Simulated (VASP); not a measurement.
# Bi (I4/mmm) in VASP: a series of runs

The runs below take Bi through single point, with PBEsol.

Everything below comes from runs of VASP 6.6.1. Logs are shortened: lines on timing, memory, paths and dates and some standing lists are left out, and cuts for length are marked.

### Step 1. The cell of the first run

It takes space group I4/mmm (No. 139, tetragonal). The conventional cell has a = 8.805 Å, b = 8.805 Å, c = 2.873 Å, α = 90.00°, β = 90.00°, γ = 90.00°. Bi (site symmetry 4/mmm) has 2 Bi at 2.87 Å within 3.8 Å.

### Step 2. Single point, PBEsol (strained)

Input file INCAR:

```
SYSTEM = Bi
PREC = Accurate
ENCUT = 520
EDIFF = 1E-6
ISMEAR = 0
SIGMA = 0.1
LREAL = .False.
LASPH = .True.
NELM = 80
ALGO = Fast
ISIF = 2
LWAVE = .False.
LCHARG = .False.
GGA = PS
NBANDS = 14
```

Input file KPOINTS:

```
Automatic mesh
0
Gamma
  14 14 14
  0 0 0
```

Input file POSCAR:

```
Bi
1.0
   -4.4023641125      4.4023641125      1.4363291729
    4.4023641125     -4.4023641125      1.4363291729
    4.4023641125      4.4023641125     -1.4363291729
Bi
1
Direct
    0.0000000000      0.0000000000      0.0000000000
```

Potentials or basis: VASP PAW PBE potentials, release 64 (Bi_d).

On the command line:

```bash
$ cat potpaw_PBE.64/Bi_d/POTCAR > POTCAR
$ mpirun -np 1 vasp_std > vasp.out
```

OUTCAR:

```text
SYSTEM = Bi
   PREC = Accurate
   ENCUT = 520
   EDIFF = 1E-6
   ISMEAR = 0
   LREAL = .False.
   LASPH = .True.
   NELM = 80
   ISIF = 2
   GGA = PS

 ion  position               nearest neighbor table
   1  0.000  0.000  0.000-

  LATTYP: Found a body centered tetragonal cell.
 ALAT       =     8.8047282250
 C/A-ratio  =     0.3262631478

  Lattice vectors:

 A1 = (  -4.4023641125,   4.4023641125,   1.4363291729)
 A2 = (   4.4023641125,  -4.4023641125,   1.4363291729)
 A3 = (   4.4023641125,   4.4023641125,  -1.4363291729)

Analysis of symmetry for initial positions (statically):
=====================================================================
 Subroutine PRICEL returns:
 Original cell was already a primitive cell.

 Routine SETGRP: Setting up the symmetry group for a
 body centered tetragonal supercell.

 Subroutine GETGRP returns: Found 16 space group operations
 (whereof 16 operations were pure point group operations)
 out of a pool of 16 trial point group operations.

The static configuration has the point symmetry D_4h.

Analysis of symmetry for dynamics (positions and initial velocities):
=====================================================================
 Subroutine PRICEL returns:
 Original cell was already a primitive cell.

 Routine SETGRP: Setting up the symmetry group for a
 body centered tetragonal supercell.

 Subroutine GETGRP returns: Found 16 space group operations
 (whereof 16 operations were pure point group operations)
 out of a pool of 16 trial point group operations.

The dynamic configuration has the point symmetry D_4h.

 Subroutine INISYM returns: Found 16 space group operations
 (whereof 16 operations are pure point group operations),
 and found     1 'primitive' translations

----------------------------------------------------------------------------------------

                                     Primitive cell

  volume of cell :     111.3489

  direct lattice vectors                    reciprocal lattice vectors
    -4.402364112  4.402364112  1.436329173     0.000000000  0.113575340  0.348109618
     4.402364112 -4.402364112  1.436329173     0.113575340  0.000000000  0.348109618
     4.402364112  4.402364112 -1.436329173     0.113575340  0.113575340  0.000000000

  length of vectors
     6.389417896  6.389417896  6.389417896     0.366168901  0.366168901  0.160619786

  position of ions in fractional coordinates (direct lattice)
     0.000000000  0.000000000  0.000000000

  ion indices of the primitive-cell ions
   primitive index   ion index
                 1           1

----------------------------------------------------------------------------------------

 KPOINTS: Automatic mesh

Automatic generation of k-mesh.
 Grid dimensions read from file:
 generate k-points for:   14   14   14

 Generating k-lattice:

  Cartesian coordinates                     Fractional coordinates (reciprocal lattice)
     0.000000000  0.008112524  0.024864973     0.071428571  0.000000000  0.000000000
     0.008112524  0.000000000  0.024864973     0.000000000  0.071428571  0.000000000
     0.008112524  0.008112524  0.000000000     0.000000000  0.000000000  0.071428571

  Length of vectors
     0.026154922  0.026154922  0.011472842

  Shift w.r.t. Gamma in fractional coordinates (k-lattice)
     0.000000000  0.000000000  0.000000000

 Subroutine IBZKPT returns following result:
 ===========================================

 Found    244 irreducible k-points:

 Following reciprocal coordinates:
            Coordinates               Weight
  0.000000  0.000000  0.000000      1.000000
  0.071429  0.000000 -0.000000      8.000000
  0.142857  0.000000  0.000000      8.000000
  0.214286  0.000000 -0.000000      8.000000
  0.285714  0.000000 -0.000000      8.000000
  0.357143  0.000000  0.000000      8.000000
[... 16 lines left out ...]
  0.214286  0.142857  0.000000     16.000000
  0.285714  0.142857 -0.000000     16.000000
 [... further k-points ...]
   k-points           NKPTS =    244   k-points in BZ     NKDIM =    244   number of bands    NBANDS=     14
   number of dos      NEDOS =    301   number of ions     NIONS =      1
   total plane-waves  NPLWV = 110592
   dimension x,y,z NGX =    48 NGY =   48 NGZ =   48
   dimension x,y,z NGXF=    96 NGYF=   96 NGZF=   96
   ions per type =               1
   NGX,Y,Z   is equivalent  to a cutoff of  12.49, 12.49, 12.49 a.u.
   NGXF,Y,Z  is equivalent  to a cutoff of  24.98, 24.98, 24.98 a.u.
 SYSTEM =  Bi
   PREC   = accura    normal or accurate (medium, high low for compatibility)
   ISTART =      0    job   : 0-new  1-cont  2-samecut
   ICHARG =      2    charge: 1-file 2-atom 10-const
   ISPIN  =      1    spin polarized calculation?
   LNONCOLLINEAR =      F non collinear calculations
   LSORBIT =      F    spin-orbit coupling
   LASPH  =      T    aspherical Exc in radial PAW
   ENCUT  =  520.0 eV  38.22 Ry    6.18 a.u.  11.88 11.88 11.88*2*pi/ulx,y,z
   NELM   =     80;   NELMIN=  2; NELMDL= -5     # of ELM steps
   EDIFF  = 0.1E-05   stopping-criterion for ELM
   LREAL  =      F    real-space projection
   EDIFFG = 0.1E-04   stopping-criterion for IOM
   NSW    =      0    number of steps for IOM
   IBRION =     -1    ionic relax: 0-MD 1-quasi-New 2-CG
   NFREE  =      0    steps in history (QN), initial steepest desc. (CG)
   ISIF   =      2    stress and relaxation
   ISYM   =      2    0-nonsym 1-usesym 2-fastsym
   POTIM  = 0.5000    time-step for ionic-motion
   TEBEG  =    0.0;   TEEND  =   0.0 temperature during run
   PSTRESS=    0.0 pullay stress
   NELECT =      15.0000    total number of electrons
   NUPDOWN=      -1.0000    fix difference up-down
   EMIN   =  10.00;   EMAX   =-10.00  energy-range for DOS
   EFERMI =   0.00;   METHOD = LEGACY
   ISMEAR =     0;   SIGMA  =   0.10  broadening in eV -4-tet -1-fermi 0-gaus
   EFERMI_NEDOS =   21; number of points for ismear=-14 and -15
   IALGO  =     68    algorithm
   IMIX   =      4    mixing-type and parameters
     AMIX     =   0.40;   BMIX     =  1.00
     AMIX_MAG =   1.60;   BMIX_MAG =  1.00
  volume/ion in A,a.u.               =     111.35       751.42
  Fermi-wavevector in a.u.,A,eV,Ry     =   0.839222  1.585899  9.582485  0.704293
  Thomas-Fermi vector in A             =   1.953405
   LORBIT       =      0    0 simple, 1 ext, 2 COOP (PROOUT), +10 PAW based schemes
   GGA     = PS    functional components
   LHFCALC =     F    Hartree Fock is set to
   AEXX    =    0.0000 exact exchange contribution
   IVDW    =     0    specifies the selected vdW correction
   LEPSILON=     F    determine dielectric tensor
   LRPA    =     F    only Hartree local field effects (RPA)
 non-spin polarized calculation
 RMM-DIIS sequential band-by-band and
 Gauss-broadening in eV      SIGMA  =   0.10
  energy-cutoff  :      520.00
  volume of cell :      111.35
 maximum number of plane-waves:      3036
   NGX = 23   NGY = 23   NGZ = 23

 number of electron      14.9999992 magnetization

 Free energy of the ion-electron system (eV)
  ---------------------------------------------------
  ext. energy  EPLUGINS =         0.00000000
  ---------------------------------------------------
  free energy    TOTEN  =        -3.00403223 eV

  energy without entropy =       -2.99595714  energy(sigma->0) =       -2.99999469

 E-fermi :  -1.2819     XC(G=0):  -4.6613

 val. band max:       -1.2949450616   @ k =  -0.3571  -0.3571   0.1429
 cond. band min:      -1.2715373942   @ k =   0.1429   0.1429   0.0714
 fundamental gap:      0.0234076675
 Fermi energy:        -1.2819159389

 k-point     1 :       0.0000    0.0000    0.0000
  band No.  band energies     occupation
      1     -24.4301      2.00000
      2     -23.8661      2.00000
      3     -23.8660      2.00000
      4     -23.7436      2.00000
      5     -23.7436      2.00000
      6     -13.1267      2.00000
      7      -2.7481      2.00000
      8      -2.7481      2.00000
      9       1.5914      0.00000
     10       3.3387      0.00000
     11       5.6698      0.00000
     12       6.4105      0.00000
     13       6.4106      0.00000
     14       7.3301      0.00000

 k-point     2 :       0.0714    0.0000   -0.0000
  band No.  band energies     occupation
      1     -24.3878      2.00000
      2     -23.8645      2.00000
      3     -23.8643      2.00000
      4     -23.7591      2.00000
      5     -23.7591      2.00000
      6     -13.0345      2.00000
      7      -2.6441      2.00000
      8      -2.6434      2.00000
      9       1.7008      0.00000
     10       3.4408      0.00000
     11       5.6500      0.00000
     12       6.1309      0.00000
     13       6.5041      0.00000
     14       6.5186      0.00000

 k-point     3 :       0.1429    0.0000    0.0000
  band No.  band energies     occupation
      1     -24.2688      2.00000
      2     -23.8599      2.00000
      3     -23.8597      2.00000
      4     -23.8022      2.00000
      5     -23.8022      2.00000
      6     -12.7559      2.00000
      7      -2.3385      2.00000
      8      -2.3357      2.00000
      9       2.0229      0.00000
     10       3.7470      0.00000
     11       3.8832      0.00000
     12       5.6602      0.00000
     13       6.7831      0.00000
     14       6.8385      0.00000

 k-point     4 :       0.2143    0.0000   -0.0000
  band No.  band energies     occupation
      1     -24.0956      2.00000
      2     -23.8638      2.00000
      3     -23.8638      2.00000
      4     -23.8532      2.00000
      5     -23.8530      2.00000
      6     -12.2857      2.00000
      7      -1.8500      2.00000
      8      -1.8441      2.00000
      9       1.4439      0.00000
     10       2.6237      0.00000
     11       4.2560      0.00000
     12       5.7928      0.00000
     13       7.2437      0.00000
     14       7.3447      0.00000

 k-point     5 :       0.2857    0.0000   -0.0000
  band No.  band energies     occupation
      1     -23.9313      2.00000
      2     -23.9313      2.00000
      3     -23.9019      2.00000
      4     -23.8457      2.00000
      5     -23.8456      2.00000
      6     -11.6247      2.00000
      7      -1.2135      0.33305
      8      -1.2038      0.26910
      9      -0.8169      0.00000
     10       3.3690      0.00000
     11       4.9565      0.00000
[... 276 lines left out ...]
 k-point    22 :       0.1429    0.1429    0.0000
  band No.  band energies     occupation
      1     -23.9313      2.00000
      2     -23.9313      2.00000
      3     -23.9019      2.00000
      4     -23.8458      2.00000
      5     -23.8456      2.00000
      6     -11.6256      2.00000
      7      -1.2142      0.33837
      8      -1.1524      0.06706
      9      -0.8163      0.00000
     10       3.2037      0.00000
     11       4.8557      0.00000
     12       6.5705      0.00000
     13       7.2095      0.00000
     14       7.8376      0.00000

 k-point    23 :       0.2143    0.1429    0.0000
  band No.  band energies     occupation
      1     -23.9913      2.00000
      2     -23.9913      2.00000
      3     -23.8391      2.00000
      4     -23.8389      2.00000
      5     -23.7261      2.00000
      6     -10.8032      2.00000
      7      -2.8560      2.00000
      8      -0.4925      0.00000
      9      -0.4142      0.00000
     10       4.0889      0.00000
     11       5.6299      0.00000
     12       6.4428      0.00000
     13       6.6615      0.00000
     14       7.2329      0.00000

 k-point    24 :       0.2857    0.1429   -0.0000
  band No.  band energies     occupation
      1     -24.0324      2.00000
      2     -24.0324      2.00000
      3     -23.8344      2.00000
      4     -23.8343      2.00000
      5     -23.6039      2.00000
      6      -9.9508      2.00000
      7      -4.4638      2.00000
      8       0.1733      0.00000
      9       0.2383      0.00000
     10       4.9442      0.00000
     11       5.3345      0.00000
     12       5.6496      0.00000
     13       6.9570      0.00000
     14       7.9092      0.00000

 [... further k-points ...]
[... 5 lines left out ...]
  --------------------------------------------------------------------------------------
  -------------------------------------------------------------------------------------
  Total       -0.1198243     -0.1198243     -1.3134228      0.0000000      0.0000000      0.0000000
  in kB       -1.7241277     -1.7241277    -18.8985836      0.0000000      0.0000000      0.0000000
  external PRESSURE =      -7.4489463 kB  Pullay stress =       0.0000000 kB

 VOLUME and BASIS-vectors are now :
 -----------------------------------------------------------------------------
  energy-cutoff  :      520.00
  volume of cell :      111.35
      direct lattice vectors                 reciprocal lattice vectors
    -4.402364112  4.402364112  1.436329173     0.000000000  0.113575340  0.348109618
     4.402364112 -4.402364112  1.436329173     0.113575340  0.000000000  0.348109618
     4.402364112  4.402364112 -1.436329173     0.113575340  0.113575340  0.000000000

 POSITION                                       TOTAL-FORCE (eV/Angst)
 -----------------------------------------------------------------------------------
      0.00000      0.00000      0.00000        -0.000000      0.000000      0.000000
 -----------------------------------------------------------------------------------
    total drift:                               -0.000000      0.000000      0.000000

  FREE ENERGIE OF THE ION-ELECTRON SYSTEM (eV)
  ---------------------------------------------------
  free  energy   TOTEN  =        -3.0040322299 eV

  energy  without entropy=       -2.9959571414  energy(sigma->0) =       -2.99999469
```

Wall time 7.5 min (1 thread of Intel Xeon Platinum 8259CL at 2.50GHz (Skylake/Cascade Lake), shared host); peak memory 0.56 GiB.

What came out:

* Free energy: -3.0040 eV
* Pressure: -0.7 GPa
* Band gap on the k mesh: zero (an odd number of electrons rules out a gap without spin polarisation)

Stress tensor (GPa, compression positive):
```
-0.17  0.00  0.00
 0.00 -0.17  0.00
 0.00  0.00 -1.89
```

Levels at points of the mesh, in eV from the Fermi level:
| k point | band 6 | band 7 | band 8 | band 9 | band 10 | band 11 |
| --- | --- | --- | --- | --- | --- | --- |
| (0.00, 0.00, 0.00) | -11.84 | -1.47 | -1.47 | 2.87 | 4.62 | 6.95 |
| (0.50, 0.00, 0.00) | -8.23 | -3.88 | 1.76 | 1.77 | 6.05 | 6.19 |
| (0.50, 0.50, 0.00) | -11.84 | -1.74 | -1.44 | 3.83 | 4.99 | 5.72 |
| (0.50, 0.50, 0.50) | -11.83 | -1.70 | -1.70 | 4.06 | 6.24 | 6.24 |

Caveat: the cell differs from its parent crystal (strained); the PAW data sets were made with another functional, which shifts forces and pressure a little; spin-orbit coupling is left out, which moves the levels of the heavy elements.

### Step 3. Single point, PBEsol (strained)

Input file INCAR:

```
SYSTEM = Bi
PREC     = Accurate       ! precision mode
ENCUT    = 520            ! plane-wave cutoff, eV
EDIFF    = 1E-6           ! SCF threshold, eV
ISMEAR   = 0              ! smearing method
SIGMA    = 0.1            ! smearing width, eV
LREAL    = .False.        ! projectors in reciprocal space
LASPH    = .True.         ! aspherical terms in the spheres
NELM     = 80             ! most SCF steps
ALGO     = Fast           ! electronic algorithm
ISIF     = 2              ! what is computed and relaxed
LWAVE    = .False.        ! write WAVECAR
LCHARG   = .False.        ! write CHGCAR
GGA      = PS             ! functional
NBANDS   = 14             ! bands
```

Input file KPOINTS:

```
Automatic mesh
0
Gamma
  16 16 16
  0 0 0
```

Input file POSCAR:

```
Bi
1.0
   -4.1241376638      4.1241376638      1.4072171955
    4.1241376638     -4.1241376638      1.4072171955
    4.1241376638      4.1241376638     -1.4072171955
Bi
1
Direct
    0.0000000000      0.0000000000      0.0000000000
```

Potentials or basis: VASP PAW PBE potentials, release 64 (Bi_d).

On the command line:

```bash
$ cat potpaw_PBE.64/Bi_d/POTCAR > POTCAR
$ mpirun -np 1 vasp_std > vasp.out
```

Run time: 13 min. Hardware: 1 thread of Intel Xeon Platinum 8259CL at 2.50GHz (Skylake/Cascade Lake), shared host; peak memory 0.62 GiB.

It converged, with:

| Property | Result |
| --- | --- |
| Free energy | -2.9928 eV |
| Pressure | 0.3 GPa |
| Band gap on the k mesh | zero (an odd number of electrons rules out a gap without spin polarisation) |

Stress tensor (GPa, compression positive):
```
-0.10  0.00  0.00
 0.00 -0.10  0.00
 0.00  0.00  1.03
```

Levels at points of the mesh, in eV from the Fermi level:
| k point | band 6 | band 7 | band 8 | band 9 | band 10 | band 11 |
| --- | --- | --- | --- | --- | --- | --- |
| (0.00, 0.00, 0.00) | -11.89 | -1.42 | -1.42 | 2.81 | 4.64 | 7.47 |
| (0.50, 0.00, 0.00) | -7.91 | -3.88 | 1.97 | 1.99 | 6.15 | 6.35 |
| (0.50, 0.50, 0.00) | -11.88 | -1.85 | -1.37 | 3.90 | 5.26 | 5.94 |
| (0.50, 0.50, 0.50) | -11.87 | -1.78 | -1.78 | 3.97 | 6.79 | 6.79 |

Caveat: the cell differs from its parent crystal (strained); the PAW data sets were made with another functional, which shifts forces and pressure a little; spin-orbit coupling is left out, which moves the levels of the heavy elements.

(Continued in part 2 of 2.)

The gap in the log of VASP goes by the Fermi energy; the results here count the filled bands.